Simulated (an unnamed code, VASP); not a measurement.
BaTiO3 in VASP and in the unnamed code

The input INCAR:

```
  PREC = Accurate
  ENCUT = 1340
  EDIFF = 1E-6
  ISMEAR = 0
  SIGMA = 0.01
  LREAL = F
  LASPH = T
  NELM = 120
  ALGO = Normal
  ISIF = 2
  LWAVE = F
  LCHARG = F
  GGA = PE
  NBANDS = 28
  GGA_COMPAT = F
```

Contents of KPOINTS:

```
Automatic mesh
0
Gamma
  6 6 6
```

File POSCAR:

```
BaTiO3
1.0
    4.0716838054      0.0000000000      0.0000000000
    0.0000000000      4.0716838054      0.0000000000
    0.0000000000      0.0000000000      4.0716838054
Ba Ti O
1 1 3
Direct
    0.5000000000      0.5000000000      0.5000000000
    0.0000000000      0.0000000000      0.0000000000
    0.5000000000      0.0000000000      0.0000000000
    0.0000000000      0.5000000000      0.0000000000
    0.0000000000      0.0000000000      0.5000000000
```

Input for the unnamed code:

```yaml
crystal:
  lattice:
    - [4.071683805400303, 0.0, 0.0]
    - [0.0, 4.071683805400303, 0.0]
    - [0.0, 0.0, 4.071683805400303]
  atoms:
    - { symbol: Ba, position: [0.5, 0.5, 0.5] }
    - { symbol: Ti, position: [0.0, 0.0, 0.0] }
    - { symbol: O, position: [0.5, 0.0, 0.0] }
    - { symbol: O, position: [0.0, 0.5, 0.0] }
    - { symbol: O, position: [0.0, 0.0, 0.5] }
basis:
  ecutwfc: 550.0
kpoints:
  mp_grid:
    grid: [6, 6, 6]
hamiltonian:
  xc: pbe
  pseudopotentials:
    kind: paw
scf:
  occupations:
    method: fixed
output:
  stress: true
```

Alike in both runs: task single point; functional PBE; k mesh 6 × 6 × 6; no spin polarisation.

|  | VASP | unnamed code |
| --- | --- | --- |
| version | VASP 6.6.1 | unnamed code |
| potentials or method | VASP PAW PBE potentials, release 64 (Ba_sv, Ti_sv, O_h), cutoff 1340 eV | plane waves, PAW |
| occupations | gaussian, width 0.01 eV | fixed |
| valence electrons in the cell | 40 | 40 |

|  | VASP | unnamed code | unnamed code less VASP |
| --- | --- | --- | --- |
| pressure (GPa) | -4.5 | -5.8 | -1.31 |

Neither program's run includes spin-orbit coupling.
